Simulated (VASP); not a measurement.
# Sc (Im-3m) in VASP: notebook, part 2 of 2

VASP 6.6.1. Earlier steps stand in the parts before.

## Step 3: Single point, r2SCAN (28.17 Å³/atom)

This run uses another cell than the first one, of 28.17 Å³/atom.

The input, POSCAR:

```
Sc
1.0
   -1.9167894524      1.9167894524      1.9167894524
    1.9167894524     -1.9167894524      1.9167894524
    1.9167894524      1.9167894524     -1.9167894524
Sc
1
Direct
    0.0000000000      0.0000000000      0.0000000000
```

The input, INCAR.step1:

```
SYSTEM = Sc
PREC = Accurate ; ENCUT = 550
ISMEAR = -1 ; SIGMA = 0.1
LREAL = .False. ; LASPH = .True.
NELM = 120 ; NBANDS = 12
GGA = PE ; ALGO = Normal
EDIFF = 1E-5 ; LWAVE = .True.
LCHARG = .False. ; GGA_COMPAT = .False.
```

The input, INCAR.step2:

```
SYSTEM = Sc
PREC = Accurate ; ENCUT = 550
EDIFF = 1E-6 ; ISMEAR = -1
SIGMA = 0.1 ; LREAL = .False.
LASPH = .True. ; NELM = 120
ALGO = Normal ; ISIF = 2
LWAVE = .False. ; LCHARG = .True.
METAGGA = R2SCAN ; LMIXTAU = .True.
LELF = .True. ; LVHAR = .True.
NBANDS = 12 ; ISTART = 1
GGA_COMPAT = .False.
```

The input, KPOINTS:

```
Automatic mesh
0
Gamma
  14 14 14
  0 0 0
```

Potentials or basis: VASP PAW PBE potentials, release 64 (Sc_sv).

Run with:

```bash
$ cat potpaw_PBE.64/Sc_sv/POTCAR > POTCAR
$ cp INCAR.step1 INCAR
$ mpirun -np 1 vasp_std > vasp.out
$ cp INCAR.step2 INCAR
$ mpirun -np 1 vasp_std > vasp.out
```

OUTCAR:

```text
SYSTEM = Sc
   PREC = Accurate
   ENCUT = 550
   EDIFF = 1E-6
   ISMEAR = -1
   LREAL = .False.
   LASPH = .True.
   NELM = 120
   ISIF = 2
   METAGGA = R2SCAN
   ISTART = 1

 ion  position               nearest neighbor table
   1  0.000  0.000  0.000-

  LATTYP: Found a body centered cubic cell.
 ALAT       =     3.8335789048

  Lattice vectors:

 A1 = (  -1.9167894524,   1.9167894524,   1.9167894524)
 A2 = (   1.9167894524,  -1.9167894524,   1.9167894524)
 A3 = (   1.9167894524,   1.9167894524,  -1.9167894524)

Analysis of symmetry for initial positions (statically):
=====================================================================
 Subroutine PRICEL returns:
 Original cell was already a primitive cell.

 Routine SETGRP: Setting up the symmetry group for a
 body centered cubic supercell.

 Subroutine GETGRP returns: Found 48 space group operations
 (whereof 48 operations were pure point group operations)
 out of a pool of 48 trial point group operations.

The static configuration has the point symmetry O_h .

Analysis of symmetry for dynamics (positions and initial velocities):
[... 168 lines left out ...]
      3     -26.5183      2.00000
      4     -26.5183      2.00000
      5      -2.2404      2.00000
      6       4.5795      0.00000
      7       4.5795      0.00000
      8       4.5795      0.00000
      9       5.7263      0.00000
     10       5.7263      0.00000
     11      16.9075      0.00000
     12      16.9075      0.00000
[... 331 lines left out ...]
 k-point    24 :       0.3571    0.2857    0.0000
  band No.  band energies     occupation
      1     -48.9939      2.00000
      2     -26.7119      2.00000
      3     -26.6725      2.00000
      4     -26.5492      2.00000
      5       2.5290      1.98976
      6       2.7861      1.87374
      7       3.0677      0.94083
      8       5.8124      0.00000
      9       5.9662      0.00000
     10       8.4112      0.00000
     11       9.1138      0.00000
     12       9.7252      0.00000

 [... further k-points ...]

------------------------ aborting loop because EDIFF is reached ----------------------------------------

  FORCE on cell =-STRESS in cart. coord.  units (eV):
  Direction    XX          YY          ZZ          XY          YZ          ZX
  --------------------------------------------------------------------------------------
  -------------------------------------------------------------------------------------
  Total       -0.8812283     -0.8812283     -0.8812283     -0.0000000      0.0000000     -0.0000000
  in kB      -50.1205465    -50.1205465    -50.1205465     -0.0000000      0.0000000     -0.0000000
  external PRESSURE =     -50.1205465 kB  Pullay stress =       0.0000000 kB

 VOLUME and BASIS-vectors are now :
 -----------------------------------------------------------------------------
  energy-cutoff  :      550.00
  volume of cell :       28.17
      direct lattice vectors                 reciprocal lattice vectors
    -1.916789452  1.916789452  1.916789452     0.000000000  0.260852854  0.260852854
     1.916789452 -1.916789452  1.916789452     0.260852854  0.000000000  0.260852854
     1.916789452  1.916789452 -1.916789452     0.260852854  0.260852854  0.000000000

 POSITION                                       TOTAL-FORCE (eV/Angst)
 -----------------------------------------------------------------------------------
      0.00000      0.00000      0.00000         0.000000     -0.000000      0.000000
 -----------------------------------------------------------------------------------
    total drift:                                0.000000      0.000000      0.000000

  FREE ENERGIE OF THE ION-ELECTRON SYSTEM (eV)
  ---------------------------------------------------
  free  energy   TOTEN  =       -11.2674247939 eV

  energy  without entropy=      -11.1931436892  energy(sigma->0) =      -11.23028424
```

OUTCAR.step1:

```text
SYSTEM = Sc
   PREC = Accurate
   ENCUT = 550
   ISMEAR = -1
   LREAL = .False.
   LASPH = .True.
[... 577 lines left out ...]
 -----------------------------------------------------------------------------------
      0.00000      0.00000      0.00000        -0.000000     -0.000000     -0.000000
 -----------------------------------------------------------------------------------
    total drift:                                0.000000      0.000000      0.000000

  FREE ENERGIE OF THE ION-ELECTRON SYSTEM (eV)
  ---------------------------------------------------
  free  energy   TOTEN  =        -6.1309166039 eV

  energy  without entropy=       -6.0431256458  energy(sigma->0) =       -6.08702112
```

OSZICAR.step1:

```text
N       E                     dE             d eps       ncg     rms          rms(c)
DAV:   1     0.758343593742E+02    0.75834E+02   -0.51816E+03  2504   0.902E+02
DAV:   2    -0.544459484792E+01   -0.81279E+02   -0.79819E+02  2496   0.289E+02
DAV:   3    -0.699460728470E+01   -0.15500E+01   -0.15153E+01  3420   0.511E+01
DAV:   4    -0.702058341356E+01   -0.25976E-01   -0.25959E-01  3108   0.538E+00
DAV:   5    -0.702099051442E+01   -0.40710E-03   -0.40710E-03  3260   0.619E-01    0.496E+00
DAV:   6    -0.622609314285E+01    0.79490E+00   -0.11232E+00  3756   0.151E+01    0.146E+00
DAV:   7    -0.613828242674E+01    0.87811E-01   -0.19814E-01  3880   0.593E+00    0.727E-01
DAV:   8    -0.613423602388E+01    0.40464E-02   -0.38651E-02  3372   0.294E+00    0.318E-01
DAV:   9    -0.613094584249E+01    0.32902E-02   -0.97955E-03  3720   0.137E+00    0.403E-02
DAV:  10    -0.613092251071E+01    0.23332E-04   -0.22040E-04  3812   0.190E-01    0.143E-02
DAV:  11    -0.613091660391E+01    0.59068E-05   -0.13967E-05  3104   0.541E-02
   1 F= -.61309166E+01 E0= -.60870211E+01  d E =-.877910E-01
```

Wall time 5.2 min (1 thread of AMD EPYC 7R43 (Zen 3), shared host); peak memory 0.15 GiB.

What came out:

```yaml
Free_energy: -11.2674 eV
Pressure: -5.0 GPa
Band_gap_on_the_k_mesh: zero (an odd number of electrons rules out a gap without spin polarisation)
```

Caveat: the cell stands under tension; the PAW data sets were made with another functional, which shifts forces and pressure a little.

## Step 4: Single point, r2SCAN (24.15 Å³/atom)

This run uses another cell than the first one, of 24.15 Å³/atom.

The input, POSCAR:

```
Sc
1.0
   -1.8207856182      1.8207856182      1.8207856182
    1.8207856182     -1.8207856182      1.8207856182
    1.8207856182      1.8207856182     -1.8207856182
Sc
1
Direct
    0.0000000000      0.0000000000      0.0000000000
```

The input, INCAR.step1:

```
ALGO = Normal
EDIFF = 1E-5
ENCUT = 550
GGA = PE
GGA_COMPAT = False
ISMEAR = -1
LASPH = True
LCHARG = False
LREAL = False
LWAVE = True
NBANDS = 12
NELM = 120
PREC = Accurate
SIGMA = 0.1
```

The input, INCAR.step2:

```
ALGO = Normal
EDIFF = 1E-6
ENCUT = 550
GGA_COMPAT = False
ISIF = 2
ISMEAR = -1
ISTART = 1
LASPH = True
LCHARG = False
LMIXTAU = True
LREAL = False
LWAVE = False
METAGGA = R2SCAN
NBANDS = 12
NELM = 120
PREC = Accurate
SIGMA = 0.1
```

The input, KPOINTS:

```
k-points
0
Gamma
  14 14 14
```

Potentials or basis: VASP PAW PBE potentials, release 64 (Sc_sv).

Run with:

```bash
$ cat potpaw_PBE.64/Sc_sv/POTCAR > POTCAR
$ cp INCAR.step1 INCAR
$ mpirun -np 1 vasp_std > vasp.out
$ cp INCAR.step2 INCAR
$ mpirun -np 1 vasp_std > vasp.out
```

OUTCAR:

```text
EDIFF = 1E-6
   ENCUT = 550
   ISIF = 2
   ISMEAR = -1
   ISTART = 1
   LASPH = True
   LREAL = False
   METAGGA = R2SCAN
   NELM = 120
   PREC = Accurate

 ion  position               nearest neighbor table
   1  0.000  0.000  0.000-

  LATTYP: Found a body centered cubic cell.
 ALAT       =     3.6415712364

  Lattice vectors:

 A1 = (  -1.8207856182,   1.8207856182,   1.8207856182)
[... 537 lines left out ...]
     10      10.3432      0.00000
     11      11.2552      0.00000
     12      11.8736      0.00000

 [... further k-points ...]

------------------------ aborting loop because EDIFF is reached ----------------------------------------

  FORCE on cell =-STRESS in cart. coord.  units (eV):
  Direction    XX          YY          ZZ          XY          YZ          ZX
  --------------------------------------------------------------------------------------
  -------------------------------------------------------------------------------------
  Total        0.3900890      0.3900890      0.3900890      0.0000000      0.0000000      0.0000000
  in kB       25.8843825     25.8843825     25.8843825      0.0000000      0.0000000      0.0000000
  external PRESSURE =      25.8843825 kB  Pullay stress =       0.0000000 kB

 VOLUME and BASIS-vectors are now :
 -----------------------------------------------------------------------------
  energy-cutoff  :      550.00
  volume of cell :       24.15
      direct lattice vectors                 reciprocal lattice vectors
    -1.820785618  1.820785618  1.820785618     0.000000000  0.274606738  0.274606738
     1.820785618 -1.820785618  1.820785618     0.274606738  0.000000000  0.274606738
     1.820785618  1.820785618 -1.820785618     0.274606738  0.274606738  0.000000000

 POSITION                                       TOTAL-FORCE (eV/Angst)
 -----------------------------------------------------------------------------------
      0.00000      0.00000      0.00000        -0.000000     -0.000000      0.000000
 -----------------------------------------------------------------------------------
    total drift:                                0.000000      0.000000      0.000000

  FREE ENERGIE OF THE ION-ELECTRON SYSTEM (eV)
  ---------------------------------------------------
  free  energy   TOTEN  =       -11.3073504708 eV

  energy  without entropy=      -11.2385636823  energy(sigma->0) =      -11.27295708
```

OUTCAR.step1:

```text
EDIFF = 1E-5
   ENCUT = 550
   GGA = PE
   ISMEAR = -1
   LASPH = True
[... 574 lines left out ...]

 POSITION                                       TOTAL-FORCE (eV/Angst)
 -----------------------------------------------------------------------------------
      0.00000      0.00000      0.00000        -0.000000     -0.000000     -0.000000
 -----------------------------------------------------------------------------------
    total drift:                                0.000000      0.000000      0.000000

  FREE ENERGIE OF THE ION-ELECTRON SYSTEM (eV)
  ---------------------------------------------------
  free  energy   TOTEN  =        -6.1817803992 eV

  energy  without entropy=       -6.1032003256  energy(sigma->0) =       -6.14249036
```

Wall time 61 s (1 thread of Intel Xeon 8481C, shared host); peak memory 0.16 GiB.

What came out:

| Property | Result |
| --- | --- |
| Free energy | -11.3074 eV |
| Pressure | 2.6 GPa |
| Band gap on the k mesh | zero (an odd number of electrons rules out a gap without spin polarisation) |

Caveat: the PAW data sets were made with another functional, which shifts forces and pressure a little.

## Step 5: Overview

| cell | gap on the mesh (eV) | pressure (GPa) |
| --- | --- | --- |
| a = 3.109 Å, angles 109.5°, 1 atom | none | 5.4 |
| a = 3.320 Å, angles 109.5°, 1 atom | none | -5.0 |
| a = 3.154 Å, angles 109.5°, 1 atom | none | 2.6 |

Alike in all rows: task single point; level r2SCAN; potentials or basis VASP PAW PBE potentials, release 64 (Sc_sv); no spin polarisation; k mesh 14 × 14 × 14; cutoff (eV) 550; smearing fermi-dirac 0.1 eV.

Caveats: the PAW data sets were made with another functional, which shifts forces and pressure a little; the cell stands under pressure (at least some runs); the cell stands under tension (at least some runs).

Absolute energies hang on the potentials; compare differences alone.
